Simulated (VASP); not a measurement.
## KHfO2: relaxation of cell and atoms with PBE

Crystal: KHfO2.

```
K Hf O
1.0
     3.02894   -3.12417    0.00000
     3.02894    3.12417    0.00000
     0.00000    0.00000    5.71252
K Hf O
2 2 4
Direct
  0.87500 0.12500 0.29170
  0.12500 0.87500 0.79170
  0.65608 0.34392 0.78564
  0.34392 0.65608 0.28564
  0.35729 0.15599 0.10712
  0.64271 0.84401 0.60712
  0.15599 0.35729 0.60712
  0.84401 0.64271 0.10712
```

The cell was built from a structure type or drawn by symmetry, and may not be a known phase.

```
Program                : VASP 6.6.1
Task                   : relaxation of cell and atoms
Functional             : PBE
Potentials or basis    : VASP PAW PBE potentials, release 64 (K_sv, Hf_pv, O)
Cutoff                 : 600 eV
k mesh                 : 4 × 4 × 4
Occupations            : gaussian, width 0.1 eV
Spin                   : no spin polarisation
Dipole correction      : no
Further INCAR settings : ALGO = Normal; EDIFF = 1e-07; IBRION = 2; EDIFFG = -0.04; NSW = 90; ISIF = 3
```

```yaml
Relaxed_volume: 21.45 Å³/atom
Relaxed_cell: a = 5.344 Å, b = 5.344 Å, c = 6.058 Å, α = 90.00°, β = 90.00°, γ = 97.37°
Space_group_after_relaxing_to_0.1_Å: Cmcm (No. 63)
Energy_gained_by_relaxing: 764.6 meV/atom
Ionic_steps: 54
Pressure_after_relaxing: 0.0 GPa
Largest_force_after_relaxing: 0.035 eV/Å
Band_gap_on_the_k_mesh: zero (bands 31 and 32 overlap by 0.71 eV)
```

Forces in eV/Å, atoms in the order of the input:
```
K    0.000 -0.035  0.003
K    0.000  0.035  0.003
Hf   0.000 -0.009 -0.009
Hf   0.000  0.009 -0.009
O   -0.030  0.012  0.003
O    0.030 -0.012  0.003
O   -0.030 -0.012  0.003
O    0.030  0.012  0.003
```

Stress tensor (GPa, compression positive):
```
 0.16  0.00  0.00
 0.00  0.02  0.00
 0.00  0.00 -0.15
```

The path:
| step | energy change (eV) | largest force (eV/Å) | pressure (GPa) | volume (Å³) |
| --- | --- | --- | --- | --- |
| 1 | 0.0000 | 2.5363 | -0.94 | 108.11 |
| 3 | -1.6974 | 2.9520 | 10.17 | 105.43 |
| 5 | -3.3889 | 2.1855 | 16.85 | 119.46 |
| 7 | -4.5834 | 1.0573 | 0.13 | 142.03 |
| 9 | -4.7388 | 1.0209 | -0.43 | 145.35 |
| 11 | -5.2251 | 1.8139 | 4.81 | 155.76 |
| 13 | -5.4718 | 1.3296 | 1.62 | 163.04 |
| 15 | -5.5696 | 0.9630 | -1.42 | 171.41 |
| 17 | -5.7564 | 0.5095 | -1.33 | 169.39 |
| 19 | -5.7832 | 0.4564 | -1.33 | 168.23 |
| 21 | -5.8376 | 0.3329 | 1.69 | 163.44 |
| 23 | -5.9027 | 0.3130 | 0.69 | 162.94 |
| 25 | -5.9187 | 0.2744 | 0.29 | 163.41 |
| 27 | -5.9789 | 0.6032 | -1.85 | 168.58 |
| 29 | -6.0079 | 0.4519 | -1.20 | 168.66 |
| 31 | -6.0341 | 0.2601 | 0.21 | 168.84 |
| 33 | -6.0490 | 0.1710 | 0.07 | 169.37 |
| 35 | -6.0615 | 0.1372 | -0.18 | 170.46 |
| 37 | -6.0769 | 0.1661 | -0.09 | 170.40 |
| 39 | -6.0861 | 0.1268 | 0.53 | 169.77 |
| 41 | -6.0899 | 0.1445 | -0.15 | 170.60 |
| 43 | -6.0987 | 0.1164 | -0.18 | 171.01 |
| 45 | -6.1072 | 0.0549 | 0.01 | 171.39 |
| 47 | -6.1112 | 0.0798 | -0.02 | 171.54 |
| 49 | -6.1129 | 0.0839 | -0.09 | 171.65 |
| 51 | -6.1160 | 0.0479 | -0.03 | 171.70 |
| 53 | -6.1167 | 0.0508 | 0.07 | 171.53 |
| 54 | -6.1170 | 0.0348 | 0.01 | 171.57 |

Final structure:
```
CELL_PARAMETERS angstrom
3.52815 -4.01356 0.00000
3.52815 4.01356 0.00000
0.00000 0.00000 6.05803
ATOMIC_POSITIONS crystal
K 0.91699 0.08301 0.32092
K 0.08301 0.91699 0.82092
Hf 0.53364 0.46636 0.82297
Hf 0.46636 0.53364 0.32297
O 0.31451 0.30686 0.07385
O 0.68549 0.69314 0.57385
O 0.30686 0.31451 0.57385
O 0.69314 0.68549 0.07385
```

Levels at points of the mesh, in eV from the Fermi level:
```
           k point  band 28  band 29  band 30  band 31  band 32  band 33  band 34  band 35
(0.00, 0.00, 0.00)    -3.19    -2.92    -2.79    -1.42     0.64     1.49     2.34     2.57
(0.50, 0.00, 0.00)    -3.25    -3.07    -2.85    -0.52     0.70     1.89     2.39     2.53
(0.50, 0.50, 0.00)    -2.96    -2.92    -2.79    -0.29     0.74     2.06     2.24     3.09
(0.00, 0.00, 0.50)    -3.99    -2.91    -2.91    -0.51    -0.51     2.55     2.55     2.68
(0.50, 0.00, 0.50)    -3.82    -2.81    -2.81     0.09     0.09     2.46     2.46     2.74
(0.50, 0.50, 0.50)    -3.59    -2.90    -2.90     0.20     0.20     2.88     2.88     3.02
```

It took 65 min on 1 thread of Intel(R) Xeon(R) Platinum 8488C (Sapphire Rapids), with other jobs on the host, peak memory 0.3 GiB.

Caveat: the k points lie up to 0.30 Å⁻¹ apart in the final cell, too coarse for converged energies and pressures of a metal; the volume moved by over 15 % at a fixed basis, so the end points are rough; spin-orbit coupling is left out, which moves the levels of the heavy elements.
